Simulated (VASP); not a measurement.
FeS2, 6 atoms in the cell. The structure is orthorhombic, space group Pnnm (No. 58). Conventional cell: a = 4.445 Å, b = 5.425 Å, c = 3.386 Å, α = 90.00°, β = 90.00°, γ = 90.00°. Fe (site symmetry 2/m) has 6 S at 2.24 to 2.25 Å within 3.0 Å. Within 3.0 Å of S (site symmetry m) lie 2 S at 2.21 to 2.97 Å and 3 Fe at 2.24 to 2.25 Å. 

| Quantity | Value |
| --- | --- |
| Program | VASP 6.6.1 |
| Task | single point |
| Functional | PBE0 |
| Potentials or basis | VASP PAW PBE potentials, release 64 (Fe, S) |
| Cutoff | 520 eV |
| k mesh | 3 × 3 × 4 |
| Occupations | fermi-dirac, width 0.03 eV |
| Spin | collinear spin, zero start |
| Starting moments | [0.0, 0.0, 0.0, 0.0, 0.0, 0.0] μB |
| Dipole correction | no |
| Grid for exact exchange (PRECFOCK) | Normal |
| Further INCAR settings | ALGO = Normal; EDIFF = 1e-06; NBANDS = 33 |
| Share of exact exchange | 0.25 |

Potentials or basis: VASP PAW PBE potentials, release 64 (Fe, S).

The run is started by

```sh
$ cat potpaw_PBE.64/Fe/POTCAR potpaw_PBE.64/S/POTCAR > POTCAR
$ cp INCAR.step1 INCAR
$ mpirun -np 4 vasp_std > vasp.out
$ cp INCAR.step2 INCAR
$ mpirun -np 4 vasp_std > vasp.out
```

Hardware: 4 MPI ranks on Intel(R) Xeon(R) Platinum 8259CL CPU @ 2.50GHz (Skylake/Cascade Lake) (shared host).

How long does it take, and how much memory?

It took 27 min on 4 MPI ranks on Intel(R) Xeon(R) Platinum 8259CL CPU @ 2.50GHz (Skylake/Cascade Lake), with other jobs on the host, peak memory 0.29 GiB a rank. Counts: k points 12.
